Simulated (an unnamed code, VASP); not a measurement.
# Two plane-wave programs on GaN

POSCAR

```
GaN
1.0
    0.0000000000      2.2843743153      2.1929993427
    2.2843743153      0.0000000000      2.1929993427
    2.2843743153      2.2843743153      0.0000000000
Ga N
1 1
Direct
    0.0000000000      0.0000000000      0.0000000000
    0.7500000000      0.7500000000      0.7500000000
```

File INCAR.step1:

```
ALGO     = Normal         # electronic algorithm
EDIFF    = 1E-4           # SCF threshold, eV
ENCUT    = 520            # plane-wave cutoff, eV
GGA      = PE             # functional
ISMEAR   = 0              # smearing method
LASPH    = T              # aspherical terms in the spheres
LCHARG   = F              # write CHGCAR
LREAL    = F              # projectors in reciprocal space
LWAVE    = T              # write WAVECAR
NBANDS   = 16             # bands
NELM     = 60             # most SCF steps
PREC     = Accurate       # precision mode
SIGMA    = 0.05           # smearing width, eV
```

The input INCAR.step2:

```
ALGO     = Normal         # electronic algorithm
EDIFF    = 1E-6           # SCF threshold, eV
ENCUT    = 520            # plane-wave cutoff, eV
ISIF     = 2              # what is computed and relaxed
ISMEAR   = 0              # smearing method
ISTART   = 1            
LASPH    = T              # aspherical terms in the spheres
LCHARG   = F              # write CHGCAR
LMIXTAU  = T            
LREAL    = F              # projectors in reciprocal space
LWAVE    = F              # write WAVECAR
METAGGA  = R2SCAN         # meta-GGA
NBANDS   = 16             # bands
NELM     = 60             # most SCF steps
PREC     = Accurate       # precision mode
SIGMA    = 0.05           # smearing width, eV
```

Contents of KPOINTS:

```
k-points
0
Gamma
  12 12 12
```

Input for the unnamed code:

```yaml
crystal:
  lattice:
    - [0.0, 2.2843743153, 2.1929993427]
    - [2.2843743153, 0.0, 2.1929993427]
    - [2.2843743153, 2.2843743153, 0.0]
  atoms:
    - { symbol: Ga, position: [0.0, 0.0, 0.0] }
    - { symbol: "N", position: [0.75, 0.75, 0.75] }
basis:
  ecutwfc: 500
kpoints:
  mp_grid: { grid: [12, 12, 12] }
hamiltonian:
  xc: r2scan
scf:
  occupations: { method: gaussian, width: 0.05 }
output:
  forces: true
  stress: true
  eigenvalues: true
  write_density: true
  write_potential: true
  elf: true
  volumetric_format: npy
```

Alike in both runs: task single point; functional r2SCAN; k mesh 12 × 12 × 12; occupations gaussian, width 0.05 eV; no spin polarisation.

|  | VASP | unnamed code |
| --- | --- | --- |
| version | VASP 6.6.1 | unnamed code |
| potentials or method | VASP PAW PBE potentials, release 64 (Ga_d, N) | scalar-relativistic, plane waves, PAW |
| plane-wave cutoff (eV) | 520 | 500 |
| valence electrons in the cell | 18 | 18 |

|  | VASP | unnamed code | unnamed code less VASP |
| --- | --- | --- | --- |
| gap on the k mesh at the Fermi level (eV) | 2.00 | 2.01 | +0.008 |
| least direct gap on the mesh (eV) | 2.00 | 2.01 | +0.008 |
| pressure (GPa) | -0.2 | -1.3 | -1.07 |
| traceless stress, the component that is largest in VASP (GPa) | 3.21 | 3.27 | +0.063 |

VASP's potentials were made for PBE, not for r2SCAN.

Run times:

|  | unnamed code | VASP |
| --- | --- | --- |
| wall time | 8.2 s | not given |
| run on | 1 thread | 1 core |
| processor | Intel Xeon Platinum 8488C (Sapphire Rapids) | AMD EPYC 7R32 (Zen 2) |
| launch command | `dft run input.yaml --threads 1 --pin off --max-ram 2560MiB --backend cpu --events-out ev --progress --plain --runs-dir out` | `mpirun -np 1 vasp_std > vasp.out` |

Each time is that of a single run on a shared host, so it is rough. A run may also have computed things that aren't shown. The unnamed code was a development build. These times show the scale of the cost.
